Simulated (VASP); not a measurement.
# LiGeN (Cmmm) in VASP: relaxation of cell and atoms with PBE

Aim: the relaxation of cell and atoms of LiGeN with PBE.

Everything below comes from runs of VASP 6.6.1. Logs are shortened: lines on timing, memory, paths and dates and some standing lists are left out, and cuts for length are marked.

### 1 The cell of the first run

The structure is orthorhombic, space group Cmmm (No. 65). Conventional cell: a = 3.575 Å, b = 7.183 Å, c = 3.091 Å, α = 90.00°, β = 90.00°, γ = 90.00°. Li (site symmetry mmm) has 2 N at 1.55 Å within 2.1 Å. Ge (site symmetry mmm) has 2 N at 1.79 Å and 4 Li at 2.36 Å within 2.4 Å. N (site symmetry mmm) has 2 Li at 1.55 Å and 2 Ge at 1.79 Å within 2.1 Å.

The cell was generated, and may not be a known phase.

### 2 Relaxation of cell and atoms, PBE

Contents of INCAR:

```
ALGO = Normal
EDIFF = 1E-7
EDIFFG = -0.08
ENCUT = 750
GGA = PE
GGA_COMPAT = False
IBRION = 2
ISIF = 3
ISMEAR = 0
LASPH = True
LCHARG = False
LREAL = False
LWAVE = False
NELM = 120
NELMIN = 4
NSW = 36
PREC = Accurate
SIGMA = 0.15
```

Contents of KPOINTS:

```
k-points
0
Gamma
  4 4 5
```

Contents of POSCAR:

```
LiGeN
1.0
    1.7876677700     -3.5914950900      0.0000000000
    1.7876677700      3.5914950900      0.0000000000
    0.0000000000      0.0000000000      3.0909743200
Li Ge N
1 1 1
Direct
    0.5000000000      0.5000000000      0.5000000000
    0.0000000000      0.0000000000      0.0000000000
    0.5000000000      0.5000000000      0.0000000000
```

Potentials or basis: VASP PAW PBE potentials, release 64 (Li_sv, Ge_d, N).

Launch:

```bash
$ cat potpaw_PBE.64/Li_sv/POTCAR potpaw_PBE.64/Ge_d/POTCAR potpaw_PBE.64/N/POTCAR > POTCAR
$ mpirun -np 1 vasp_std > vasp.out
```

OUTCAR:

```text
EDIFF = 1E-7
   EDIFFG = -0.08
   ENCUT = 750
   GGA = PE
   IBRION = 2
   ISIF = 3
   ISMEAR = 0
   LASPH = True
   LREAL = False
   NELM = 120
   NELMIN = 4
   NSW = 36
   PREC = Accurate

 ion  position               nearest neighbor table
   1  0.500  0.500  0.500-   3 1.55   3 1.55   2 2.36   2 2.36   2 2.36   2 2.36
   2  0.000  0.000  0.000-   3 1.79   3 1.79   1 2.36   1 2.36   1 2.36   1 2.36
   3  0.500  0.500  0.000-   1 1.55   1 1.55   2 1.79   2 1.79

  LATTYP: Found a base centered orthorhombic cell.
 ALAT       =     3.5753355400
 B/A-ratio  =     2.0090394593
 C/A-ratio  =     0.8645270592

  Lattice vectors:

 A1 = (   1.7876677700,  -3.5914950900,   0.0000000000)
 A2 = (   1.7876677700,   3.5914950900,   0.0000000000)
 A3 = (   0.0000000000,   0.0000000000,   3.0909743200)

Analysis of symmetry for initial positions (statically):
=====================================================================
 Subroutine PRICEL returns:
 Original cell was already a primitive cell.

 Routine SETGRP: Setting up the symmetry group for a
 base centered orthorhombic supercell.

 Subroutine GETGRP returns: Found  8 space group operations
 (whereof  8 operations were pure point group operations)
 out of a pool of  8 trial point group operations.

The static configuration has the point symmetry D_2h.

Analysis of symmetry for dynamics (positions and initial velocities):
=====================================================================
 Subroutine PRICEL returns:
 Original cell was already a primitive cell.

 Routine SETGRP: Setting up the symmetry group for a
 base centered orthorhombic supercell.

 Subroutine GETGRP returns: Found  8 space group operations
 (whereof  8 operations were pure point group operations)
 out of a pool of  8 trial point group operations.

The dynamic configuration has the point symmetry D_2h.

 Subroutine INISYM returns: Found  8 space group operations
 (whereof  8 operations are pure point group operations),
 and found     1 'primitive' translations

----------------------------------------------------------------------------------------

                                     Primitive cell

  volume of cell :      39.6906

  direct lattice vectors                    reciprocal lattice vectors
     1.787667770 -3.591495090  0.000000000     0.279694028 -0.139217787  0.000000000
     1.787667770  3.591495090  0.000000000     0.279694028  0.139217787  0.000000000
     0.000000000  0.000000000  3.090974320     0.000000000  0.000000000  0.323522584

  length of vectors
     4.011806705  4.011806705  3.090974320     0.312426538  0.312426538  0.323522584

  position of ions in fractional coordinates (direct lattice)
     0.500000000  0.500000000  0.500000000
     0.000000000  0.000000000  0.000000000
     0.500000000  0.500000000  0.000000000

  ion indices of the primitive-cell ions
   primitive index   ion index
                 1           1
                 2           2
                 3           3

----------------------------------------------------------------------------------------

 KPOINTS: k-points

Automatic generation of k-mesh.
 Grid dimensions read from file:
 generate k-points for:    4    4    5

 Generating k-lattice:

  Cartesian coordinates                     Fractional coordinates (reciprocal lattice)
     0.069923507 -0.034804447  0.000000000     0.250000000  0.000000000  0.000000000
     0.069923507  0.034804447  0.000000000     0.000000000  0.250000000  0.000000000
     0.000000000  0.000000000  0.064704517     0.000000000  0.000000000  0.200000000

  Length of vectors
     0.078106635  0.078106635  0.064704517

  Shift w.r.t. Gamma in fractional coordinates (k-lattice)
     0.000000000  0.000000000  0.000000000

 Subroutine IBZKPT returns following result:
 ===========================================

 Found     21 irreducible k-points:

 Following reciprocal coordinates:
            Coordinates               Weight
  0.000000  0.000000  0.000000      1.000000
  0.250000  0.000000  0.000000      4.000000
  0.500000  0.000000  0.000000      2.000000
  0.250000  0.250000  0.000000      2.000000
  0.500000  0.250000  0.000000      4.000000
 -0.250000  0.250000  0.000000      2.000000
[... 13 lines left out ...]
 -0.250000  0.250000  0.400000      4.000000
  0.500000  0.500000  0.400000      2.000000
   k-points           NKPTS =     21   k-points in BZ     NKDIM =     21   number of bands    NBANDS=     15
   number of dos      NEDOS =    301   number of ions     NIONS =      3
   total plane-waves  NPLWV =  36288
   dimension x,y,z NGX =    36 NGY =   36 NGZ =   28
   dimension x,y,z NGXF=    72 NGYF=   72 NGZF=   56
   ions per type =               1   1   1
   NGX,Y,Z   is equivalent  to a cutoff of  14.92, 14.92, 15.06 a.u.
   NGXF,Y,Z  is equivalent  to a cutoff of  29.84, 29.84, 30.12 a.u.
 SYSTEM =  unknown system
   PREC   = accura    normal or accurate (medium, high low for compatibility)
   ISTART =      0    job   : 0-new  1-cont  2-samecut
   ICHARG =      2    charge: 1-file 2-atom 10-const
   ISPIN  =      1    spin polarized calculation?
   LNONCOLLINEAR =      F non collinear calculations
   LSORBIT =      F    spin-orbit coupling
   LASPH  =      T    aspherical Exc in radial PAW
   ENCUT  =  750.0 eV  55.12 Ry    7.42 a.u.   8.96  8.96  6.90*2*pi/ulx,y,z
   NELM   =    120;   NELMIN=  4; NELMDL= -5     # of ELM steps
   EDIFF  = 0.1E-06   stopping-criterion for ELM
   LREAL  =      F    real-space projection
   EDIFFG = -.8E-01   stopping-criterion for IOM
   NSW    =     36    number of steps for IOM
   IBRION =      2    ionic relax: 0-MD 1-quasi-New 2-CG
   NFREE  =      1    steps in history (QN), initial steepest desc. (CG)
   ISIF   =      3    stress and relaxation
   ISYM   =      2    0-nonsym 1-usesym 2-fastsym
   POTIM  = 0.5000    time-step for ionic-motion
   TEBEG  =    0.0;   TEEND  =   0.0 temperature during run
   PSTRESS=    0.0 pullay stress
   NELECT =      22.0000    total number of electrons
   NUPDOWN=      -1.0000    fix difference up-down
   EMIN   =  10.00;   EMAX   =-10.00  energy-range for DOS
   EFERMI =   0.00;   METHOD = LEGACY
   ISMEAR =     0;   SIGMA  =   0.15  broadening in eV -4-tet -1-fermi 0-gaus
   EFERMI_NEDOS =   21; number of points for ismear=-14 and -15
   IALGO  =     38    algorithm
   IMIX   =      4    mixing-type and parameters
     AMIX     =   0.40;   BMIX     =  1.00
     AMIX_MAG =   1.60;   BMIX_MAG =  1.00
  volume/ion in A,a.u.               =      13.23        89.28
  Fermi-wavevector in a.u.,A,eV,Ry     =   1.344786  2.541277 24.605454  1.808450
  Thomas-Fermi vector in A             =   2.472752
   LORBIT       =      0    0 simple, 1 ext, 2 COOP (PROOUT), +10 PAW based schemes
   GGA     = PE    functional components
   LHFCALC =     F    Hartree Fock is set to
   AEXX    =    0.0000 exact exchange contribution
   IVDW    =     0    specifies the selected vdW correction
   LEPSILON=     F    determine dielectric tensor
   LRPA    =     F    only Hartree local field effects (RPA)
 conjugate gradient relaxation of ions
 non-spin polarized calculation
 Gauss-broadening in eV      SIGMA  =   0.15
  energy-cutoff  :      750.00
  volume of cell :       39.69
 maximum number of plane-waves:      1867
   NGX = 17   NGY = 17   NGZ = 13

--------------------------------------- Ionic step        1  -------------------------------------------

 number of electron      21.9999997 magnetization

 Free energy of the ion-electron system (eV)
  ---------------------------------------------------
  ext. energy  EPLUGINS =         0.00000000
  ---------------------------------------------------
  free energy    TOTEN  =       -11.58252244 eV

  energy without entropy =      -11.56899521  energy(sigma->0) =      -11.57575883

------------------------ aborting loop because EDIFF is reached ----------------------------------------

  FORCE on cell =-STRESS in cart. coord.  units (eV):
  Direction    XX          YY          ZZ          XY          YZ          ZX
  --------------------------------------------------------------------------------------
  -------------------------------------------------------------------------------------
  Total       11.1068998      0.0174216     17.8944507      0.0000000      0.0000000      0.0000000
  in kB      448.3487432      0.7032530    722.3396807      0.0000000      0.0000000      0.0000000
  external PRESSURE =     390.4638923 kB  Pullay stress =       0.0000000 kB
[... 850 lines left out ...]
 k-point    21 :       0.5000    0.5000    0.4000
  band No.  band energies     occupation
      1     -42.0498      2.00000
      2     -21.3498      2.00000
      3     -21.3248      2.00000
      4     -21.2414      2.00000
      5     -21.2393      2.00000
      6     -21.1790      2.00000
      7     -10.5690      2.00000
      8      -2.0606      2.00000
      9      -1.3164      2.00000
     10      -1.0599      2.00000
     11       0.3337      2.00000
     12       4.8737      0.00000
     13       5.2275      0.00000
     14       8.2755      0.00000
     15       8.3831      0.00000

[... ionic steps 4 to 23 ...]

--------------------------------------- Ionic step       24  -------------------------------------------

 number of electron      22.0000018 magnetization

------------------------ aborting loop because EDIFF is reached ----------------------------------------

  FORCE on cell =-STRESS in cart. coord.  units (eV):
  Direction    XX          YY          ZZ          XY          YZ          ZX
  --------------------------------------------------------------------------------------
  -------------------------------------------------------------------------------------
  Total        1.0983502      0.2287676      0.0326812      0.0000000      0.0000000      0.0000000
  in kB       45.7176290      9.5222011      1.3603187      0.0000000      0.0000000      0.0000000
  external PRESSURE =      18.8667163 kB  Pullay stress =       0.0000000 kB
[... 59 lines left out ...]
  energy  without entropy=      -14.2377084067  energy(sigma->0) =      -14.23927521

--------------------------------------- Ionic step       26  -------------------------------------------

 number of electron      22.0000015 magnetization

 Free energy of the ion-electron system (eV)
  ---------------------------------------------------
  ext. energy  EPLUGINS =         0.00000000
  ---------------------------------------------------
  free energy    TOTEN  =       -14.24165759 eV

  energy without entropy =      -14.23807645  energy(sigma->0) =      -14.23986702

 E-fermi :   4.7689     XC(G=0): -10.1726

 val. band max:        4.5626631764   @ k =  -0.2500   0.2500   0.4000
 cond. band min:       4.9264952766   @ k =   0.2500   0.2500   0.2000
 fundamental gap:      0.3638321003
 Fermi energy:         4.7688518461

 k-point     1 :       0.0000    0.0000    0.0000
  band No.  band energies     occupation
      1     -40.8668      2.00000
      2     -19.8706      2.00000
      3     -19.8367      2.00000
      4     -19.8349      2.00000
      5     -19.7912      2.00000
      6     -19.7885      2.00000
      7     -10.8381      2.00000
      8      -0.0493      2.00000
      9       0.4152      2.00000
     10       0.9559      2.00000
     11       2.6441      2.00000
     12       8.1406      0.00000
[... 391 lines left out ...]
  FREE ENERGIE OF THE ION-ELECTRON SYSTEM (eV)
  ---------------------------------------------------
  free  energy   TOTEN  =       -14.2416575868 eV

  energy  without entropy=      -14.2380764538  energy(sigma->0) =      -14.23986702

 reached required accuracy - stopping structural energy minimisation
```

Wall time 8 min (1 thread of Intel Xeon 8481C, shared host); peak memory 0.21 GiB.

What came out:

| Property | Result |
| --- | --- |
| Free energy | -14.2417 eV |
| Relaxed volume | 13.16 Å³/atom |
| Relaxed cell | a = 3.182 Å, b = 3.182 Å, c = 3.925 Å, α = 90.00°, β = 90.00°, γ = 96.62° |
| Space group after relaxing (to 0.1 Å) | Cmmm (No. 65) |
| Energy gained by relaxing | 886.4 meV/atom |
| Ionic steps | 26 |
| Pressure after relaxing | -0.3 GPa |
| Band gap on the k mesh | zero (bands 11 and 12 overlap by 2.54 eV) |

Step by step:
```tsv
step	energy change (eV)	largest force (eV/Å)	pressure (GPa)	volume (Å³)
1	0.0000	0.0000	39.05	39.69
2	-1.9601	0.0000	-6.16	60.26
3	-2.0769	0.0000	0.41	53.77
4	-2.0857	0.0000	-1.44	55.29
5	-2.0859	0.0000	-1.05	54.95
6	-2.1412	0.0000	0.40	54.16
7	-2.1432	0.0000	0.79	53.96
8	-2.1508	0.0000	-0.16	54.54
9	-2.1516	0.0000	-0.49	54.78
10	-2.1542	0.0000	-0.49	54.40
11	-2.1627	0.0000	-0.54	53.27
12	-2.1846	0.0000	-0.56	51.00
13	-2.2829	0.0000	-0.45	46.42
14	-2.5987	0.0000	5.18	37.11
15	-2.5869	0.0000	2.67	39.13
16	-2.6034	0.0000	4.29	37.74
17	-2.6039	0.0000	4.36	37.69
18	-2.6051	0.0000	4.48	37.56
19	-2.6060	0.0000	4.78	37.30
20	-2.6073	0.0000	4.67	37.33
21	-2.6112	0.0000	4.47	37.41
22	-2.6183	0.0000	4.09	37.56
23	-2.6308	0.0000	3.32	37.87
24	-2.6488	0.0000	1.89	38.49
25	-2.6583	0.0000	-0.85	39.75
26	-2.6591	0.0000	-0.26	39.48
```

Final structure:
```
CELL_PARAMETERS angstrom
2.11645 -2.37612 0.00000
2.11645 2.37612 0.00000
0.00000 0.00000 3.92481
ATOMIC_POSITIONS crystal
Li 0.50000 0.50000 0.50000
Ge 0.00000 0.00000 0.00000
N 0.50000 0.50000 0.00000
```

Levels at points of the mesh, in eV from the Fermi level:
```csv
k point,band 7,band 8,band 9,band 10,band 11,band 12,band 13,band 14,band 15
"(0.00, 0.00, 0.00)",-15.61,-4.82,-4.35,-3.81,-2.12,3.37,3.92,6.93,6.97
"(0.50, 0.00, 0.00)",-14.17,-9.81,-2.89,-1.64,1.39,1.47,1.47,5.14,5.20
"(0.50, 0.50, 0.00)",-13.20,-6.30,-6.25,-5.95,-2.46,3.47,4.60,5.56,8.47
```

Caveat: the k points lie up to 0.50 Å⁻¹ apart in the final cell, too coarse for converged energies and pressures of a metal; a cell axis changed by over 15 % at a fixed basis, so the end point is rough.

The gap in the log of VASP goes by the Fermi energy; the results here count the filled bands.